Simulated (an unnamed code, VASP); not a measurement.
# Two plane-wave programs on TiO2

```
Ti O
1.0
     2.92700    0.00000    0.00000
    -1.46350    2.53486    0.00000
     0.00000    0.00000   32.00000
Ti O
1 2
Cartesian
  0.0000 0.0000 16.0000
  0.0000 1.6899 17.0110
  1.4635 0.8450 14.9890
```

Alike in both runs: task single point; functional PBE; dispersion D3(BJ); k mesh 9 × 9 × 1; occupations gaussian, width 0.02 eV; no spin polarisation.

```csv
,VASP,unnamed code
version,VASP 6.6.1,unnamed code
potentials or method,"VASP PAW PBE potentials, release 64 (Ti_sv, O_h)","scalar-relativistic, plane waves, PAW"
plane-wave cutoff (eV),1000,420
valence electrons in the cell,24,24
```

```tsv
	VASP	unnamed code	unnamed code less VASP
gap on the k mesh at the Fermi level (eV)	2.89	2.90	+0.016
least direct gap on the mesh (eV)	2.91	2.93	+0.013
rms of the force components (eV/Å)	0.174	0.205	+0.0304
```

Atom by atom the forces differ by 0.030 eV/Å (rms over components).

Cost of the runs:

- unnamed code: 2.1 s of wall time on 1 thread of an Intel Xeon 6975P-C (Granite Rapids), started by `dft run input.yaml --threads 1 --pin off --max-ram 3072MiB --backend cpu --events-out ev --progress --plain --runs-dir out`.

Each run was timed once on a host shared with other jobs, which can slow it. A time includes anything else that the run computed. The unnamed code was a development build. These times show the scale of the cost.
